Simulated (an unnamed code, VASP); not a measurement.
Two plane-wave programs on Cs3HfSc2

```
Cs Hf Sc
1.0
     6.45880    0.00000    0.00000
    -3.22940    5.59349    0.00000
     0.00000    0.00000    6.98191
Cs Hf Sc
3 1 2
Direct
  0.50000 0.00000 0.00000
  0.00000 0.50000 0.00000
  0.50000 0.50000 0.00000
  0.00000 0.00000 0.50000
  0.33333 0.66667 0.50000
  0.66667 0.33333 0.50000
```

Alike in both runs: functional PBE; k mesh 9 × 9 × 6; occupations gaussian, width 0.1 eV; no spin polarisation.

The unnamed code relaxed the structure, and its values are those at the end. VASP's run is a single point on that final structure, the one shown.

|  | VASP | unnamed code |
| --- | --- | --- |
| version | VASP 6.6.1 | unnamed code |
| potentials or method | VASP PAW PBE potentials, release 64 (Cs_sv, Hf_pv, Sc_sv) | scalar-relativistic, plane waves, PAW |
| plane-wave cutoff (eV) | 520 | 420 |
| valence electrons in the cell | 59 | 75 |

The unnamed code gave:

| Quantity | Value |
| --- | --- |
| gap on the k mesh at the Fermi level (eV) | none |
| pressure (GPa) | 0.0 |

What did VASP give for the same quantities?

gap on the k mesh at the Fermi level (eV): none; pressure (GPa): 0.1.

A gap of «none» marks a metal or a gap that the smearing closes. VASP's potentials hold 59 valence electrons a cell and the unnamed code's 75, so a difference there can come from the potentials and not from the codes.

Neither program's run includes spin-orbit coupling.

How long it took:

- unnamed code: 123 s of wall time on 1 thread of an Arm Neoverse V2, started by `dft run input.yaml --threads 1 --pin off --max-ram 2560MiB --backend cpu --events-out ev --progress --plain --runs-dir out`.

Each run was timed once on a host shared with other jobs, which can slow it. The unnamed code's time covers its whole relaxation, of 4 steps. The unnamed code was a development build.
